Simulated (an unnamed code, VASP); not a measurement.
## MgO: VASP beside the unnamed code

The input POSCAR:

```
MgO
1.0
    1.5040141100      0.8683429513      2.4560874395
   -1.5040141100      0.8683429513      2.4560874395
    0.0000000000     -1.7366859026      2.4560874395
Mg O
1 1
Direct
    0.0000000000      0.0000000000      0.0000000000
    0.5000000000      0.5000000000      0.5000000000
```

INCAR.step1

```
SYSTEM = MgO
PREC     = Accurate       ! precision mode
ENCUT    = 920            ! plane-wave cutoff, eV
ISMEAR   = 0              ! smearing method
SIGMA    = 0.02           ! smearing width, eV
LREAL    = .False.        ! projectors in reciprocal space
LASPH    = .True.         ! aspherical terms in the spheres
NELM     = 120            ! most SCF steps
NBANDS   = 15             ! bands
GGA      = PE             ! functional
ALGO     = Normal         ! electronic algorithm
EDIFF    = 1E-5           ! SCF threshold, eV
LWAVE    = .True.         ! write WAVECAR
LCHARG   = .False.        ! write CHGCAR
GGA_COMPAT= .False.
```

INCAR.step2

```
SYSTEM = MgO
PREC     = Accurate       ! precision mode
ENCUT    = 920            ! plane-wave cutoff, eV
EDIFF    = 1E-6           ! SCF threshold, eV
ISMEAR   = 0              ! smearing method
SIGMA    = 0.02           ! smearing width, eV
LREAL    = .False.        ! projectors in reciprocal space
LASPH    = .True.         ! aspherical terms in the spheres
NELM     = 120            ! most SCF steps
ALGO     = Normal         ! electronic algorithm
ISIF     = 2              ! what is computed and relaxed
LWAVE    = .False.        ! write WAVECAR
LCHARG   = .False.        ! write CHGCAR
METAGGA  = R2SCAN         ! meta-GGA
LMIXTAU  = .True.       
NBANDS   = 15             ! bands
ISTART   = 1            
GGA_COMPAT= .False.
```

Contents of KPOINTS:

```
Automatic mesh
0
Gamma
  10 10 10
  0 0 0
```

Input for the unnamed code:

```yaml
crystal:
  lattice:
    - [1.50401411, 0.8683429513, 2.4560874395]
    - [-1.50401411, 0.8683429513, 2.4560874395]
    - [0.0, -1.7366859026, 2.4560874395]
  atoms:
    - { symbol: Mg, position: [0.0, 0.0, 0.0] }
    - { symbol: O, position: [0.5, 0.5, 0.5] }
basis:
  ecutwfc: 500
kpoints:
  mp_grid: { grid: [10, 10, 10] }
  band_path:
    path:
      - [0.0, 0.0, 0.0]
      - [0.5, 0.5000057927, 5.7928e-06]
      - [0.6250014482, 0.6250086891, 0.250007241]
      - [0.7500043446, 0.3750130338, 0.3750086892]
      - [0.5000028964, 0.5000086892, 0.5000057928]
      - [0.7500028964, 0.5000115856, 0.2500086892]
    npoints: 1
hamiltonian:
  xc: r2scan
scf:
  occupations: { method: gaussian, width: 0.02 }
  n_extra_bands: 4
output:
  forces: true
  stress: true
  eigenvalues: true
  write_density: true
  write_potential: true
  elf: true
  volumetric_format: npy
```

Alike in both runs: task single point; functional r2SCAN; k mesh 10 × 10 × 10; occupations gaussian, width 0.02 eV; no spin polarisation.

|  | VASP | unnamed code |
| --- | --- | --- |
| version | VASP 6.6.1 | unnamed code |
| potentials or method | VASP PAW PBE potentials, release 64 (Mg_sv, O) | scalar-relativistic, plane waves, PAW |
| plane-wave cutoff (eV) | 920 | 500 |
| valence electrons in the cell | 16 | 16 |

VASP gave:

| Property | Result |
| --- | --- |
| gap on the k mesh at the Fermi level (eV) | 5.35 |
| least direct gap on the mesh (eV) | 5.35 |
| pressure (GPa) | -4.9 |

Which values does the unnamed code return?

gap on the k mesh at the Fermi level (eV): 5.33; least direct gap on the mesh (eV): 5.33; pressure (GPa): -5.5.

VASP's potentials were made for PBE, not for r2SCAN. The unnamed code's warnings: near symmetry operations not taken.

How long it took:

|  | VASP | unnamed code |
| --- | --- | --- |
| wall time | not given | 4.3 s |
| run on | 1 core | 1 thread |
| processor | AMD EPYC 7R43 (Zen 3) | Arm Neoverse V2 |
| launch command | `mpirun -np 1 vasp_std > vasp.out` | `dft run input.yaml --threads 1 --pin off --max-ram 2560MiB --backend cpu --events-out ev --progress --plain --runs-dir out` |

Each time is that of a single run on a host shared with other jobs, which can slow it. A time includes anything else that the run computed. The unnamed code was a development build. These times show the scale of the cost.
